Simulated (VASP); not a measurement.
A run of VASP 6.6.1:

The input INCAR:

```
SYSTEM = W9C8
PREC = Accurate
ENCUT = 520
EDIFF = 1E-6
ISMEAR = -1
SIGMA = 0.15
LREAL = Auto
LASPH = .TRUE.
NELM = 80
ALGO = Normal
ISIF = 2
LWAVE = .FALSE.
LCHARG = .FALSE.
GGA = PS
NBANDS = 93
KPAR = 2
```

Contents of KPOINTS:

```
Automatic mesh
0
G
  5 5 1
  0 0 0
```

POSCAR

```
W9C8
1.0
    5.7102600000      0.0000000000      0.0000000000
   -2.8551300000      4.9452300000      0.0000000000
    0.0000000000      0.0000000000     16.2045300000
W C
9 8
Direct
    0.0000000000      0.0000000000      0.0617110771
   -0.0085312424     -0.0089188976      0.2399306860
    0.0000000000      0.5000000000      0.0617110771
   -0.0081781266      0.5002555998      0.2303815661
    0.5000000000      0.0000000000      0.0617110771
    0.4905716419      0.0007140214      0.2363444049
    0.5000000000      0.5000000000      0.0617110771
    0.5003570288      0.4998345881      0.2402491155
    1.1139288840      0.3746272671      0.3792703645
    0.3294237130      0.1670733212      0.1458984000
    0.3128310589      0.1757099265      0.3215071341
    0.3341599074      0.6668992140      0.1436894498
    0.3209740948      0.6813197768      0.3155053556
    0.8291682272      0.1619548535      0.1436485970
    0.8079534601      0.1683315033      0.3153750834
    0.8304209926      0.6660151297      0.1440118288
    0.8376111697      0.6508556730      0.3158661806
```

Potentials or basis: VASP PAW PBE potentials, release 64 (W_sv, C).

The run is started by

```bash
$ cat potpaw_PBE.64/W_sv/POTCAR potpaw_PBE.64/C/POTCAR > POTCAR
$ mpirun -np 2 vasp_std > vasp.out
```

Hardware: 2 MPI ranks on AMD EPYC 9R45 96-Core Processor (Zen 5), with other jobs on the host.

Problem. Estimate the wall time of this run.

Solution. Wall time 6.5 min on 2 MPI ranks on AMD EPYC 9R45 96-Core Processor (Zen 5), on a shared host, peak memory 0.68 GiB a rank. Counts: scf iterations 29, k points 13.
